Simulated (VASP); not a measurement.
# Nb (Pm-3m) in VASP: single point with PBE

Aim: the single point of Nb with PBE.

Everything below comes from runs of VASP 6.6.1. Logs are shortened: lines on timing, memory, paths and dates and some standing lists are left out, and cuts for length are marked.

## Step 1: The cell of the first run

The structure is cubic, space group Pm-3m (No. 221). Conventional cell: a = 2.825 Å, b = 2.825 Å, c = 2.825 Å, α = 90.00°, β = 90.00°, γ = 90.00°. Within 3.7 Å of Nb (site symmetry m-3m) lie 6 Nb at 2.82 Å.

This isn't the form of Nb at room conditions, which is bcc.

## Step 2: Single point, PBE, collinear spin (22.54 Å³/atom)

File INCAR:

```
PREC = Accurate
ENCUT = 520
EDIFF = 1E-6
ISMEAR = -1
SIGMA = 0.05
LREAL = False
LASPH = True
NELM = 150
ALGO = Normal
ISIF = 2
LWAVE = False
LCHARG = False
ISPIN = 2
MAGMOM = 1
LORBIT = 11
LMAXMIX = 4
GGA = PE
NBANDS = 16
```

File KPOINTS:

```
regular mesh
0
Gamma
  19 19 19
```

File POSCAR:

```
Nb
1.0
    2.8248062506      0.0000000000      0.0000000000
    0.0000000000      2.8248062506      0.0000000000
    0.0000000000      0.0000000000      2.8248062506
Nb
1
Direct
    0.0000000000      0.0000000000      0.0000000000
```

Potentials or basis: VASP PAW PBE potentials, release 64 (Nb_sv).

Launch:

```bash
$ cat potpaw_PBE.64/Nb_sv/POTCAR > POTCAR
$ mpirun -np 1 vasp_std > vasp.out
```

OUTCAR:

```text
PREC = Accurate
   ENCUT = 520
   EDIFF = 1E-6
   ISMEAR = -1
   LREAL = False
   LASPH = True
   NELM = 150
   ISIF = 2
   ISPIN = 2
   LORBIT = 11
   GGA = PE

 ion  position               nearest neighbor table
   1  0.000  0.000  0.000-

  LATTYP: Found a simple cubic cell.
 ALAT       =     2.8248062506

  Lattice vectors:

 A1 = (   2.8248062506,   0.0000000000,   0.0000000000)
 A2 = (   0.0000000000,   2.8248062506,   0.0000000000)
 A3 = (   0.0000000000,   0.0000000000,   2.8248062506)

Analysis of symmetry for initial positions (statically):
=====================================================================
 Subroutine PRICEL returns:
 Original cell was already a primitive cell.

 Routine SETGRP: Setting up the symmetry group for a
 simple cubic supercell.

 Subroutine GETGRP returns: Found 48 space group operations
 (whereof 48 operations were pure point group operations)
 out of a pool of 48 trial point group operations.

The static configuration has the point symmetry O_h .

Analysis of symmetry for dynamics (positions and initial velocities):
=====================================================================
 Subroutine PRICEL returns:
 Original cell was already a primitive cell.

 Routine SETGRP: Setting up the symmetry group for a
 simple cubic supercell.

 Subroutine GETGRP returns: Found 48 space group operations
 (whereof 48 operations were pure point group operations)
 out of a pool of 48 trial point group operations.

The dynamic configuration has the point symmetry O_h .

Analysis of structural, dynamic, and magnetic symmetry:
=====================================================================
 Subroutine PRICEL returns:
 Original cell was already a primitive cell.

 Routine SETGRP: Setting up the symmetry group for a
 simple cubic supercell.

 Subroutine GETGRP returns: Found 48 space group operations
 (whereof 48 operations were pure point group operations)
 out of a pool of 48 trial point group operations.

The overall configuration has the point symmetry O_h .

 Subroutine INISYM returns: Found 48 space group operations
 (whereof 48 operations are pure point group operations),
 and found     1 'primitive' translations

----------------------------------------------------------------------------------------

                                     Primitive cell

  volume of cell :      22.5406

  direct lattice vectors                    reciprocal lattice vectors
     2.824806251  0.000000000  0.000000000     0.354006580  0.000000000  0.000000000
     0.000000000  2.824806251  0.000000000     0.000000000  0.354006580  0.000000000
     0.000000000  0.000000000  2.824806251     0.000000000  0.000000000  0.354006580

  length of vectors
     2.824806251  2.824806251  2.824806251     0.354006580  0.354006580  0.354006580

  position of ions in fractional coordinates (direct lattice)
     0.000000000  0.000000000  0.000000000

  ion indices of the primitive-cell ions
   primitive index   ion index
                 1           1

----------------------------------------------------------------------------------------

 KPOINTS: regular mesh

Automatic generation of k-mesh.
 Grid dimensions read from file:
 generate k-points for:   19   19   19

 Generating k-lattice:

  Cartesian coordinates                     Fractional coordinates (reciprocal lattice)
     0.018631925  0.000000000  0.000000000     0.052631579  0.000000000  0.000000000
     0.000000000  0.018631925  0.000000000     0.000000000  0.052631579  0.000000000
     0.000000000  0.000000000  0.018631925     0.000000000  0.000000000  0.052631579

  Length of vectors
     0.018631925  0.018631925  0.018631925

  Shift w.r.t. Gamma in fractional coordinates (k-lattice)
     0.000000000  0.000000000  0.000000000

 Subroutine IBZKPT returns following result:
 ===========================================

 Found    220 irreducible k-points:

 Following reciprocal coordinates:
            Coordinates               Weight
  0.000000  0.000000  0.000000      1.000000
  0.052632  0.000000  0.000000      6.000000
  0.105263  0.000000  0.000000      6.000000
  0.157895  0.000000  0.000000      6.000000
  0.210526  0.000000  0.000000      6.000000
  0.263158  0.000000  0.000000      6.000000
[... 16 lines left out ...]
  0.263158  0.105263  0.000000     24.000000
  0.315789  0.105263  0.000000     24.000000
 [... further k-points ...]
   k-points           NKPTS =    220   k-points in BZ     NKDIM =    220   number of bands    NBANDS=     16
   number of dos      NEDOS =    301   number of ions     NIONS =      1
   total plane-waves  NPLWV =  13824
   dimension x,y,z NGX =    24 NGY =   24 NGZ =   24
   dimension x,y,z NGXF=    48 NGYF=   48 NGZF=   48
   ions per type =               1
   NGX,Y,Z   is equivalent  to a cutoff of  14.12, 14.12, 14.12 a.u.
   NGXF,Y,Z  is equivalent  to a cutoff of  28.25, 28.25, 28.25 a.u.
 SYSTEM =  unknown system
   PREC   = accura    normal or accurate (medium, high low for compatibility)
   ISTART =      0    job   : 0-new  1-cont  2-samecut
   ICHARG =      2    charge: 1-file 2-atom 10-const
   ISPIN  =      2    spin polarized calculation?
   LNONCOLLINEAR =      F non collinear calculations
   LSORBIT =      F    spin-orbit coupling
   LASPH  =      T    aspherical Exc in radial PAW
   ENCUT  =  520.0 eV  38.22 Ry    6.18 a.u.   5.25  5.25  5.25*2*pi/ulx,y,z
   NELM   =    150;   NELMIN=  2; NELMDL= -5     # of ELM steps
   EDIFF  = 0.1E-05   stopping-criterion for ELM
   LREAL  =      F    real-space projection
   EDIFFG = 0.1E-04   stopping-criterion for IOM
   NSW    =      0    number of steps for IOM
   IBRION =     -1    ionic relax: 0-MD 1-quasi-New 2-CG
   NFREE  =      0    steps in history (QN), initial steepest desc. (CG)
   ISIF   =      2    stress and relaxation
   ISYM   =      2    0-nonsym 1-usesym 2-fastsym
   POTIM  = 0.5000    time-step for ionic-motion
   TEBEG  =    0.0;   TEEND  =   0.0 temperature during run
   PSTRESS=    0.0 pullay stress
   NELECT =      13.0000    total number of electrons
   NUPDOWN=      -1.0000    fix difference up-down
   EMIN   =  10.00;   EMAX   =-10.00  energy-range for DOS
   EFERMI =   0.00;   METHOD = LEGACY
   ISMEAR =    -1;   SIGMA  =   0.05  broadening in eV -4-tet -1-fermi 0-gaus
   EFERMI_NEDOS =   21; number of points for ismear=-14 and -15
   IALGO  =     38    algorithm
   IMIX   =      4    mixing-type and parameters
     AMIX     =   0.40;   BMIX     =  1.00
     AMIX_MAG =   1.60;   BMIX_MAG =  1.00
  volume/ion in A,a.u.               =      22.54       152.11
  Fermi-wavevector in a.u.,A,eV,Ry     =   1.362701  2.575132 25.265398  1.856954
  Thomas-Fermi vector in A             =   2.489168
   LORBIT       =     11    0 simple, 1 ext, 2 COOP (PROOUT), +10 PAW based schemes
   GGA     = PE    functional components
   LHFCALC =     F    Hartree Fock is set to
   AEXX    =    0.0000 exact exchange contribution
   IVDW    =     0    specifies the selected vdW correction
   LEPSILON=     F    determine dielectric tensor
   LRPA    =     F    only Hartree local field effects (RPA)
 spin polarized calculation
  energy-cutoff  :      520.00
  volume of cell :       22.54
 maximum number of plane-waves:       624
 NGX is ok and might be reduce to    24

 number of electron      13.0000001 magnetization      -0.0007861

 number of electron      13.0000001 magnetization       0.0009141

 Free energy of the ion-electron system (eV)
  ---------------------------------------------------
  ext. energy  EPLUGINS =         0.00000000
  ---------------------------------------------------
  free energy    TOTEN  =        -9.12911614 eV

  energy without entropy =       -9.11425018  energy(sigma->0) =       -9.12168316

 E-fermi :   8.3683     XC(G=0): -11.2649

 val. band max:        8.3532900461   @ k =   0.3158   0.3158   0.2632
 cond. band min:       8.3730169230   @ k =   0.4211   0.0526   0.0526
 fundamental gap:      0.0197268769
 Fermi energy:         8.3682919616

 spin component 1

 k-point     1 :       0.0000    0.0000    0.0000
  band No.  band energies     occupation
      1     -46.3699      1.00000
      2     -21.8600      1.00000
      3     -21.8600      1.00000
      4     -21.8600      1.00000
      5       3.0747      1.00000
      6       6.0218      1.00000
[... 8 lines left out ...]
     15      28.9888      0.00000
     16      28.9888      0.00000

 k-point     2 :       0.0526    0.0000    0.0000
  band No.  band energies     occupation
      1     -46.3667      1.00000
      2     -21.8897      1.00000
      3     -21.8575      1.00000
      4     -21.8575      1.00000
      5       3.1463      1.00000
      6       6.0403      1.00000
[... 8 lines left out ...]
     15      28.2273      0.00000
     16      29.2508      0.00000

 k-point     3 :       0.1053    0.0000    0.0000
  band No.  band energies     occupation
      1     -46.3574      1.00000
      2     -21.9748      1.00000
      3     -21.8503      1.00000
      4     -21.8503      1.00000
      5       3.3522      1.00000
      6       6.0945      1.00000
[... 8 lines left out ...]
     15      28.4189      0.00000
     16      30.2777      0.00000

 k-point     4 :       0.1579    0.0000    0.0000
  band No.  band energies     occupation
      1     -46.3429      1.00000
      2     -22.1046      1.00000
      3     -21.8391      1.00000
      4     -21.8391      1.00000
      5       3.6682      1.00000
      6       6.1799      1.00000
[... 8 lines left out ...]
     15      28.4636      0.00000
     16      31.8044      0.00000
[... 324 lines left out ...]
 k-point    22 :       0.2105    0.1053    0.0000
  band No.  band energies     occupation
      1     -46.3123      1.00000
      2     -22.2515      1.00000
      3     -21.9375      1.00000
      4     -21.8157      1.00000
      5       4.3275      1.00000
      6       6.5110      1.00000
[... 8 lines left out ...]
     15      29.4261      0.00000
     16      31.3436      0.00000

 k-point    23 :       0.2632    0.1053    0.0000
  band No.  band energies     occupation
      1     -46.2926      1.00000
      2     -22.4197      1.00000
      3     -21.9214      1.00000
      4     -21.8006      1.00000
      5       4.7558      1.00000
      6       6.6402      1.00000
[... 8 lines left out ...]
     15      29.4783      0.00000
     16      31.3798      0.00000

 k-point    24 :       0.3158    0.1053    0.0000
  band No.  band energies     occupation
      1     -46.2733      1.00000
      2     -22.5800      1.00000
      3     -21.9056      1.00000
      4     -21.7858      1.00000
      5       5.1978      1.00000
      6       6.7718      1.00000
[... 8 lines left out ...]
     15      28.7770      0.00000
     16      31.5946      0.00000

 [... further k-points ...]

 spin component 2

 k-point     1 :       0.0000    0.0000    0.0000
  band No.  band energies     occupation
      1     -46.3696      1.00000
      2     -21.8597      1.00000
      3     -21.8597      1.00000
      4     -21.8597      1.00000
      5       3.0752      1.00000
      6       6.0226      1.00000
[... 8 lines left out ...]
     15      28.9896      0.00000
     16      28.9896      0.00000

 k-point     2 :       0.0526    0.0000    0.0000
  band No.  band energies     occupation
      1     -46.3664      1.00000
      2     -21.8893      1.00000
      3     -21.8572      1.00000
      4     -21.8572      1.00000
      5       3.1468      1.00000
      6       6.0411      1.00000
[... 8 lines left out ...]
     15      28.2281      0.00000
     16      29.2515      0.00000

 k-point     3 :       0.1053    0.0000    0.0000
  band No.  band energies     occupation
      1     -46.3571      1.00000
      2     -21.9744      1.00000
      3     -21.8500      1.00000
      4     -21.8500      1.00000
      5       3.3527      1.00000
      6       6.0952      1.00000
[... 8 lines left out ...]
     15      28.4190      0.00000
     16      30.2782      0.00000

 k-point     4 :       0.1579    0.0000    0.0000
  band No.  band energies     occupation
      1     -46.3426      1.00000
      2     -22.1042      1.00000
      3     -21.8388      1.00000
      4     -21.8388      1.00000
      5       3.6688      1.00000
      6       6.1807      1.00000
[... 8 lines left out ...]
     15      28.4638      0.00000
     16      31.8101      0.00000
[... 324 lines left out ...]
 k-point    22 :       0.2105    0.1053    0.0000
  band No.  band energies     occupation
      1     -46.3120      1.00000
      2     -22.2512      1.00000
      3     -21.9372      1.00000
      4     -21.8154      1.00000
      5       4.3280      1.00000
      6       6.5118      1.00000
[... 8 lines left out ...]
     15      29.4267      0.00000
     16      31.3441      0.00000

 k-point    23 :       0.2632    0.1053    0.0000
  band No.  band energies     occupation
      1     -46.2923      1.00000
      2     -22.4193      1.00000
      3     -21.9210      1.00000
      4     -21.8002      1.00000
      5       4.7563      1.00000
      6       6.6410      1.00000
[... 8 lines left out ...]
     15      29.4788      0.00000
     16      31.3805      0.00000

 k-point    24 :       0.3158    0.1053    0.0000
  band No.  band energies     occupation
      1     -46.2730      1.00000
      2     -22.5796      1.00000
      3     -21.9053      1.00000
      4     -21.7855      1.00000
      5       5.1984      1.00000
      6       6.7725      1.00000
[... 8 lines left out ...]
     15      28.7776      0.00000
     16      31.5952      0.00000

 [... further k-points ...]

------------------------ aborting loop because EDIFF is reached ----------------------------------------

  FORCE on cell =-STRESS in cart. coord.  units (eV):
  Direction    XX          YY          ZZ          XY          YZ          ZX
  --------------------------------------------------------------------------------------
  -------------------------------------------------------------------------------------
  Total       -1.6891387     -1.6891387     -1.6891387     -0.0000000      0.0000000     -0.0000000
  in kB     -120.0631935   -120.0631935   -120.0631935     -0.0000000      0.0000000     -0.0000000
  external PRESSURE =    -120.0631935 kB  Pullay stress =       0.0000000 kB

 VOLUME and BASIS-vectors are now :
 -----------------------------------------------------------------------------
  energy-cutoff  :      520.00
  volume of cell :       22.54
      direct lattice vectors                 reciprocal lattice vectors
     2.824806251  0.000000000  0.000000000     0.354006580  0.000000000  0.000000000
     0.000000000  2.824806251  0.000000000     0.000000000  0.354006580  0.000000000
     0.000000000  0.000000000  2.824806251     0.000000000  0.000000000  0.354006580

 POSITION                                       TOTAL-FORCE (eV/Angst)
 -----------------------------------------------------------------------------------
      0.00000      0.00000      0.00000         0.000000      0.000000      0.000000
 -----------------------------------------------------------------------------------
    total drift:                               -0.000000      0.000000      0.000000

  FREE ENERGIE OF THE ION-ELECTRON SYSTEM (eV)
  ---------------------------------------------------
  free  energy   TOTEN  =        -9.1291161440 eV

  energy  without entropy=       -9.1142501839  energy(sigma->0) =       -9.12168316

 total charge

# of ion       s       p       d       tot
------------------------------------------
    1        2.221   5.951   2.493  10.666

 magnetization (x)

# of ion       s       p       d       tot
------------------------------------------
    1        0.000   0.000   0.000   0.000
```

Run time: 66 s. Hardware: 1 thread of Intel Xeon Platinum 8488C (Sapphire Rapids), shared host; peak memory 0.24 GiB.

Results:

* Free energy: -9.1291 eV
* Pressure: -12.0 GPa
* Net moment: 0.00 μB per cell
* Valence electrons inside the program's atomic spheres: Nb 10.67

Caveat: the cell stands under tension.
